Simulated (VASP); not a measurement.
# Mo in VASP: single point with PBE

Aim: the single point of Mo with PBE.

Everything below comes from runs of VASP 6.6.1. Logs are shortened: lines on timing, memory, paths and dates and some standing lists are left out, and cuts for length are marked.

## 1. The cell of the first run

The cell holds a slab with vacuum, 4 atoms: a = 3.123 Å, b = 3.123 Å, c = 25.663 Å, α = 90.00°, β = 90.00°, γ = 90.00°.

## 2. Single point, PBE

Input file INCAR:

```
SYSTEM = Mo
  ALGO = Normal
  DIPOL = 0.5 0.5 0.663
  EDIFF = 1E-6
  ENCUT = 400
  GGA = PE
  GGA_COMPAT = .False.
  IDIPOL = 3
  ISIF = 2
  ISMEAR = 1
  LASPH = .True.
  LCHARG = .False.
  LDIPOL = .True.
  LREAL = .False.
  LWAVE = .False.
  NBANDS = 36
  NELM = 120
  NELMDL = -8
  PREC = Accurate
  SIGMA = 0.1
```

Input file KPOINTS:

```
k-points
0
Gamma
  12 12 1
  0 0 0
```

Input file POSCAR:

```
Mo
1.0
    3.1228099925      0.0000000000      0.0000000000
    0.0000000000      3.1228099925      0.0000000000
    0.0000000000      0.0000000000     25.6625721684
Mo
4
Direct
    0.0000000000      0.0000000000      0.5759760802
    0.5000000000      0.5000000000      0.6298966898
    1.0000000000      0.0000000000      0.6968385899
    0.5000000000      0.5000000000      0.7507588476
```

Potentials or basis: VASP PAW PBE potentials, release 64 (Mo_sv).

The run is started by

```bash
> cat potpaw_PBE.64/Mo_sv/POTCAR > POTCAR
> mpirun -np 1 vasp_std > vasp.out
```

OUTCAR:

```text
SYSTEM = Mo
   EDIFF = 1E-6
   ENCUT = 400
   GGA = PE
   ISIF = 2
   ISMEAR = 1
   LASPH = .True.
   LREAL = .False.
   NELM = 120
   NELMDL = -8
   PREC = Accurate

 ion  position               nearest neighbor table
   1  0.000  0.000  0.576-   2 2.61   2 2.61   2 2.61   2 2.61   3 3.10
   2  0.500  0.500  0.630-   1 2.61   1 2.61   1 2.61   1 2.61   3 2.80   3 2.80   3 2.80   3 2.80
                             4 3.10
   3  0.000  0.000  0.697-   4 2.61   4 2.61   4 2.61   4 2.61   2 2.80   2 2.80   2 2.80   2 2.80
                             1 3.10
   4  0.500  0.500  0.751-   3 2.61   3 2.61   3 2.61   3 2.61   2 3.10

  LATTYP: Found a simple tetragonal cell.
 ALAT       =     3.1228099925
 C/A-ratio  =     8.2177821353

  Lattice vectors:

 A1 = (   3.1228099925,   0.0000000000,   0.0000000000)
 A2 = (   0.0000000000,   3.1228099925,   0.0000000000)
 A3 = (   0.0000000000,   0.0000000000,  25.6625721684)

Analysis of symmetry for initial positions (statically):
=====================================================================
 Subroutine PRICEL returns:
 Original cell was already a primitive cell.

 Routine SETGRP: Setting up the symmetry group for a
 simple tetragonal supercell.

 Subroutine GETGRP returns: Found 16 space group operations
 (whereof  8 operations were pure point group operations)
 out of a pool of 16 trial point group operations.

The static configuration has the point symmetry C_4v.
 The point group associated with its full space group is D_4h.

Analysis of symmetry for dynamics (positions and initial velocities):
=====================================================================
 Subroutine PRICEL returns:
 Original cell was already a primitive cell.

 Routine SETGRP: Setting up the symmetry group for a
 simple tetragonal supercell.

 Subroutine GETGRP returns: Found 16 space group operations
 (whereof  8 operations were pure point group operations)
 out of a pool of 16 trial point group operations.

The dynamic configuration has the point symmetry C_4v.
 The point group associated with its full space group is D_4h.

 Subroutine INISYM returns: Found 16 space group operations
 (whereof  8 operations are pure point group operations),
 and found     1 'primitive' translations

----------------------------------------------------------------------------------------

                                     Primitive cell

  volume of cell :     250.2599

  direct lattice vectors                    reciprocal lattice vectors
     3.122809993  0.000000000  0.000000000     0.320224414  0.000000000  0.000000000
     0.000000000  3.122809993  0.000000000     0.000000000  0.320224414  0.000000000
     0.000000000  0.000000000 25.662572168     0.000000000  0.000000000  0.038967255

  length of vectors
     3.122809993  3.122809993 25.662572168     0.320224414  0.320224414  0.038967255

  position of ions in fractional coordinates (direct lattice)
     0.000000000  0.000000000  0.575976080
     0.500000000  0.500000000  0.629896690
     0.000000000  0.000000000  0.696838590
     0.500000000  0.500000000  0.750758848

  ion indices of the primitive-cell ions
   primitive index   ion index
                 1           1
                 2           2
                 3           3
                 4           4

----------------------------------------------------------------------------------------

 KPOINTS: k-points

Automatic generation of k-mesh.
 Grid dimensions read from file:
 generate k-points for:   12   12    1

 Generating k-lattice:

  Cartesian coordinates                     Fractional coordinates (reciprocal lattice)
     0.026685368  0.000000000  0.000000000     0.083333333  0.000000000  0.000000000
     0.000000000  0.026685368  0.000000000     0.000000000  0.083333333  0.000000000
     0.000000000  0.000000000  0.038967255     0.000000000  0.000000000  1.000000000

  Length of vectors
     0.026685368  0.026685368  0.038967255

  Shift w.r.t. Gamma in fractional coordinates (k-lattice)
     0.000000000  0.000000000  0.000000000

 Subroutine IBZKPT returns following result:
 ===========================================

 Found     28 irreducible k-points:

 Following reciprocal coordinates:
            Coordinates               Weight
  0.000000  0.000000  0.000000      1.000000
  0.083333  0.000000  0.000000      4.000000
  0.166667  0.000000  0.000000      4.000000
  0.250000  0.000000  0.000000      4.000000
  0.333333  0.000000  0.000000      4.000000
  0.416667  0.000000  0.000000      4.000000
[... 16 lines left out ...]
  0.333333  0.333333  0.000000      4.000000
  0.416667  0.333333  0.000000      8.000000
 [... further k-points ...]
   k-points           NKPTS =     28   k-points in BZ     NKDIM =     28   number of bands    NBANDS=     36
   number of dos      NEDOS =    301   number of ions     NIONS =      4
   total plane-waves  NPLWV =  67200
   dimension x,y,z NGX =    20 NGY =   20 NGZ =  168
   dimension x,y,z NGXF=    40 NGYF=   40 NGZF=  336
   ions per type =               4
   NGX,Y,Z   is equivalent  to a cutoff of  10.65, 10.65, 10.88 a.u.
   NGXF,Y,Z  is equivalent  to a cutoff of  21.29, 21.29, 21.77 a.u.
 SYSTEM =  Mo
   PREC   = accura    normal or accurate (medium, high low for compatibility)
   ISTART =      0    job   : 0-new  1-cont  2-samecut
   ICHARG =      2    charge: 1-file 2-atom 10-const
   ISPIN  =      1    spin polarized calculation?
   LNONCOLLINEAR =      F non collinear calculations
   LSORBIT =      F    spin-orbit coupling
   LASPH  =      T    aspherical Exc in radial PAW
   ENCUT  =  400.0 eV  29.40 Ry    5.42 a.u.   5.09  5.09 41.85*2*pi/ulx,y,z
   NELM   =    120;   NELMIN=  2; NELMDL= -8     # of ELM steps
   EDIFF  = 0.1E-05   stopping-criterion for ELM
   LREAL  =      F    real-space projection
   EDIFFG = 0.1E-04   stopping-criterion for IOM
   NSW    =      0    number of steps for IOM
   IBRION =     -1    ionic relax: 0-MD 1-quasi-New 2-CG
   NFREE  =      0    steps in history (QN), initial steepest desc. (CG)
   ISIF   =      2    stress and relaxation
   ISYM   =      2    0-nonsym 1-usesym 2-fastsym
   POTIM  = 0.5000    time-step for ionic-motion
   TEBEG  =    0.0;   TEEND  =   0.0 temperature during run
   PSTRESS=    0.0 pullay stress
   NELECT =      56.0000    total number of electrons
   NUPDOWN=      -1.0000    fix difference up-down
   EMIN   =  10.00;   EMAX   =-10.00  energy-range for DOS
   EFERMI =   0.00;   METHOD = LEGACY
   ISMEAR =     1;   SIGMA  =   0.10  broadening in eV -4-tet -1-fermi 0-gaus
   EFERMI_NEDOS =   21; number of points for ismear=-14 and -15
   IALGO  =     38    algorithm
   IMIX   =      4    mixing-type and parameters
     AMIX     =   0.40;   BMIX     =  1.00
     AMIX_MAG =   1.60;   BMIX_MAG =  1.00
  volume/ion in A,a.u.               =      62.56       422.21
  Fermi-wavevector in a.u.,A,eV,Ry     =   0.993895  1.878189 13.440200  0.987827
  Thomas-Fermi vector in A             =   2.125808
   LORBIT       =      0    0 simple, 1 ext, 2 COOP (PROOUT), +10 PAW based schemes
   GGA     = PE    functional components
   LHFCALC =     F    Hartree Fock is set to
   AEXX    =    0.0000 exact exchange contribution
   IVDW    =     0    specifies the selected vdW correction
   LEPSILON=     F    determine dielectric tensor
   LRPA    =     F    only Hartree local field effects (RPA)
 non-spin polarized calculation
 Methfessel and Paxton  Order N= 1 SIGMA  =   0.10
  energy-cutoff  :      400.00
  volume of cell :      250.26
 maximum number of plane-waves:      4600
   NGX = 11   NGY = 11   NGZ = 83

 dipolmoment           0.000000      0.000000     -0.000026 electrons x Angstroem

 number of electron      55.9999978 magnetization

 dipolmoment           0.000000      0.000000      0.000107 electrons x Angstroem

 Free energy of the ion-electron system (eV)
  ---------------------------------------------------
  ext. energy  EPLUGINS =         0.00000000
  ---------------------------------------------------
  free energy    TOTEN  =       -39.80757104 eV

  energy without entropy =      -39.80300025  energy(sigma->0) =      -39.80604744

 E-fermi :   0.2692     XC(G=0):  -4.1926

 val. band max:        0.2494215607   @ k =   0.0833   0.0000   0.0000
 cond. band min:       0.2694469878   @ k =   0.4167   0.1667   0.0000
 fundamental gap:      0.0200254271
 Fermi energy:         0.2691611079

 k-point     1 :       0.0000    0.0000    0.0000
  band No.  band energies     occupation
      1     -60.6025      2.00000
      2     -60.4584      2.00000
      3     -60.0754      2.00000
      4     -60.0491      2.00000
      5     -34.8750      2.00000
      6     -34.8155      2.00000
[... 28 lines left out ...]
     35       2.5463      0.00000
     36       3.3458      0.00000

 k-point     2 :       0.0833    0.0000    0.0000
  band No.  band energies     occupation
      1     -60.5941      2.00000
      2     -60.4535      2.00000
      3     -60.0781      2.00000
      4     -60.0541      2.00000
      5     -34.8963      2.00000
      6     -34.8684      2.00000
[... 28 lines left out ...]
     35       2.3406      0.00000
     36       2.8731      0.00000

 k-point     3 :       0.1667    0.0000    0.0000
  band No.  band energies     occupation
      1     -60.5700      2.00000
      2     -60.4397      2.00000
      3     -60.0858      2.00000
      4     -60.0684      2.00000
      5     -34.9650      2.00000
      6     -34.9623      2.00000
[... 28 lines left out ...]
     35       2.4021      0.00000
     36       2.7210      0.00000
[... 742 lines left out ...]
 k-point    23 :       0.3333    0.3333    0.0000
  band No.  band energies     occupation
      1     -60.4306      2.00000
      2     -60.3846      2.00000
      3     -60.1191      2.00000
      4     -60.1159      2.00000
      5     -35.1580      2.00000
      6     -35.0428      2.00000
[... 28 lines left out ...]
     35       2.7269      0.00000
     36       3.2059      0.00000

 k-point    24 :       0.4167    0.3333    0.0000
  band No.  band energies     occupation
      1     -60.4098      2.00000
      2     -60.3855      2.00000
      3     -60.1200      2.00000
      4     -60.1177      2.00000
      5     -35.1938      2.00000
      6     -35.1299      2.00000
[... 28 lines left out ...]
     35       3.0163      0.00000
     36       3.2661      0.00000

 [... further k-points ...]

------------------------ aborting loop because EDIFF is reached ----------------------------------------

 vacuum level on the upper side and lower side of the slab       (xc-potential included)        -0.004        -0.006

  FORCE on cell =-STRESS in cart. coord.  units (eV):
  Direction    XX          YY          ZZ          XY          YZ          ZX
  --------------------------------------------------------------------------------------
  -------------------------------------------------------------------------------------
  Total       -1.4496820     -1.4496820     -0.2419265      0.0000000      0.0000000      0.0000000
  in kB       -9.2809415     -9.2809415     -1.5488260      0.0000000      0.0000000      0.0000000
  external PRESSURE =      -6.7035696 kB  Pullay stress =       0.0000000 kB

 VOLUME and BASIS-vectors are now :
 -----------------------------------------------------------------------------
  energy-cutoff  :      400.00
  volume of cell :      250.26
      direct lattice vectors                 reciprocal lattice vectors
     3.122809993  0.000000000  0.000000000     0.320224414  0.000000000  0.000000000
     0.000000000  3.122809993  0.000000000     0.000000000  0.320224414  0.000000000
     0.000000000  0.000000000 25.662572168     0.000000000  0.000000000  0.038967255

 POSITION                                       TOTAL-FORCE (eV/Angst)
 -----------------------------------------------------------------------------------
      0.00000      0.00000     14.78103         0.000000      0.000000     -0.048512
      1.56140      1.56140     16.16477         0.000000      0.000000      0.023734
      0.00000      0.00000     17.88267        -0.000000     -0.000000     -0.023734
      1.56140      1.56140     19.26640         0.000000     -0.000000      0.048512
 -----------------------------------------------------------------------------------
    total drift:                                0.000000      0.000000      0.031179

  FREE ENERGIE OF THE ION-ELECTRON SYSTEM (eV)
  ---------------------------------------------------
  free  energy   TOTEN  =       -39.8075710366 eV

  energy  without entropy=      -39.8030002506  energy(sigma->0) =      -39.80604744

 vacuum level on the upper side and lower side of the slab         4.085         4.084
```

It took 4.8 min on 1 thread of Intel Xeon 8481C, shared host; peak memory 0.31 GiB.

What came out:

```yaml
Free_energy: -39.8076 eV
Largest_force: 0.049 eV/Å
Band_gap_on_the_k_mesh: zero (bands 28 and 29 overlap by 1.96 eV)
```

Forces in eV/Å, atoms in the order of the input:
```
Mo   0.000  0.000 -0.049
Mo   0.000  0.000  0.024
Mo   0.000  0.000 -0.024
Mo   0.000  0.000  0.049
```

The gap in the log of VASP goes by the Fermi energy; the results here count the filled bands.